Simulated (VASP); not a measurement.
Write the native input for VASP 6.6.1 that does the following.

| Quantity | Value |
| --- | --- |
| Task | relaxation of cell and atoms |
| Functional | PBE |
| Potentials or basis | VASP PAW PBE potentials, release 64 (Na_pv, H) |
| Cutoff | 600 eV |
| k mesh | 4 × 2 × 4 |
| Occupations | gaussian, width 0.1 eV |
| Spin | no spin polarisation |
| Dipole correction | no |
| Further INCAR settings | ALGO = Normal; EDIFF = 1e-06; IBRION = 2; EDIFFG = -0.025; NSW = 80; ISIF = 3 |

The structure of NaH lies in POSCAR:

```
NaH
1.0
   -3.4428163528      0.0665992944     -0.0154368000
   -0.1153533617      5.8832711872      0.0958182600
    1.7007621046     -1.1567323941     -8.7982050759
Na H
6 6
Direct
    0.2647774104      0.7418086010      0.4993386044
    0.7445995399      0.2511594987      0.5059764351
    0.0716031425      0.6951972096      0.1483962020
    0.5715071353      0.1931397449      0.1614985208
    0.4132173116      0.8087640652      0.8398477821
    0.9281662282      0.3049319275      0.8427970803
    0.4890406706      0.5128760874      0.0028129629
    0.0074581064     -0.0092642971     -0.0037742184
    0.8566967702      0.6180915764      0.6778471981
    0.3150579055      0.1139264950      0.6657715761
    0.6866183771      0.8878298465      0.3276096110
    0.1512574023      0.3815392449      0.3318782456
```

These files were run (other wordings do the same):

INCAR

```
SYSTEM = NaH
ALGO     = Normal         ! electronic algorithm
EDIFF    = 1E-6           ! SCF threshold, eV
EDIFFG   = -0.025         ! ionic threshold
ENCUT    = 600            ! plane-wave cutoff, eV
GGA      = PE             ! functional
IBRION   = 2              ! ionic algorithm
ISIF     = 3              ! what is computed and relaxed
ISMEAR   = 0              ! smearing method
LASPH    = .TRUE.         ! aspherical terms in the spheres
LCHARG   = .FALSE.        ! write CHGCAR
LREAL    = .FALSE.        ! projectors in reciprocal space
LWAVE    = .FALSE.        ! write WAVECAR
NELM     = 100            ! most SCF steps
NSW      = 80             ! ionic steps
PREC     = Accurate       ! precision mode
SIGMA    = 0.1            ! smearing width, eV
```

KPOINTS

```
k-points
0
G
  4 2 4
  0 0 0
```

Potentials or basis: VASP PAW PBE potentials, release 64 (Na_pv, H).

Launch:

```sh
$ cat potpaw_PBE.64/Na_pv/POTCAR potpaw_PBE.64/H/POTCAR > POTCAR
$ mpirun -np 1 vasp_std > vasp.out
```

Results of the run:

```yaml
Relaxed_volume: 14.24 Å³/atom
Relaxed_cell: a = 3.373 Å, b = 5.847 Å, c = 8.880 Å, α = 96.41°, β = 100.85°, γ = 89.96°
Space_group_after_relaxing_to_0.1_Å: R-3m (No. 166)
Energy_gained_by_relaxing: 8.2 meV/atom
Ionic_steps: 8
Pressure_after_relaxing: 0.0 GPa
Largest_force_after_relaxing: 0.023 eV/Å
Band_gap_on_the_k_mesh: 3.49 eV
```

Caveat: the k points lie up to 0.54 Å⁻¹ apart in the final cell.

It took 5.7 min on 1 thread of Intel(R) Xeon(R) 6975P-C (Granite Rapids), with other jobs on the host, peak memory 0.35 GiB.
